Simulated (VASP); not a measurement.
Input of a VASP 6.6.1 run:

Contents of INCAR:

```
PREC = Accurate
ENCUT = 500
EDIFF = 1E-6
ISMEAR = 0
SIGMA = 0.15
LREAL = False
LASPH = True
NELM = 120
ALGO = Normal
ISIF = 2
LWAVE = False
LCHARG = False
GGA = PS
NBANDS = 44
GGA_COMPAT = False
```

Contents of KPOINTS:

```
Automatic mesh
0
Gamma
  12 12 4
```

Contents of POSCAR:

```
TiAl3
1.0
    0.0000000000     -3.9483448101      0.0000000000
    0.0000000000      0.0000000000     -3.9483448101
   11.8450344303     -0.9870862025      0.9870862025
Ti Al
3 9
Direct
   -0.0208333333      1.0208333333      0.0833333333
   -0.1041666667      1.1041666667      0.4166666667
   -0.1875000000      1.1875000000      0.7500000000
    0.2708333333      0.2291666667      0.9166666667
    0.4375000000      0.0625000000      0.2500000000
    0.3541666667      0.1458333333      0.5833333333
   -0.2291666667      0.7291666667      0.9166666667
   -0.0625000000      0.5625000000      0.2500000000
   -0.1458333333      0.6458333333      0.5833333333
    0.3125000000      0.6875000000      0.7500000000
    0.4791666667      0.5208333333      0.0833333333
    0.3958333333      0.6041666667      0.4166666667
```

Potentials or basis: VASP PAW PBE potentials, release 64 (Ti_sv, Al).

Run with:

```console
$ cat potpaw_PBE.64/Ti_sv/POTCAR potpaw_PBE.64/Al/POTCAR > POTCAR
$ mpirun -np 1 vasp_std > vasp.out
```

(1) Estimate the pressure.

(2) Predict the band gap on the k mesh.

(3) Estimate the largest force.

## Answers

(1) 4.4 GPa.

(2) zero (an odd number of electrons rules out a gap without spin polarisation).

(3) 3.448 eV/Å.

Caveat: the cell differs from its parent crystal (the part above a cut slid along it); the stress differs along the axes, from 1 to 10 GPa; the PAW data sets were made with another functional, which shifts forces and pressure a little.

Timing: the PBEsol single point behind this (12 atoms in its input) took 11 min on one MPI rank of AMD EPYC 9R45 (Zen 5). The host was shared with other jobs, which can slow a run.
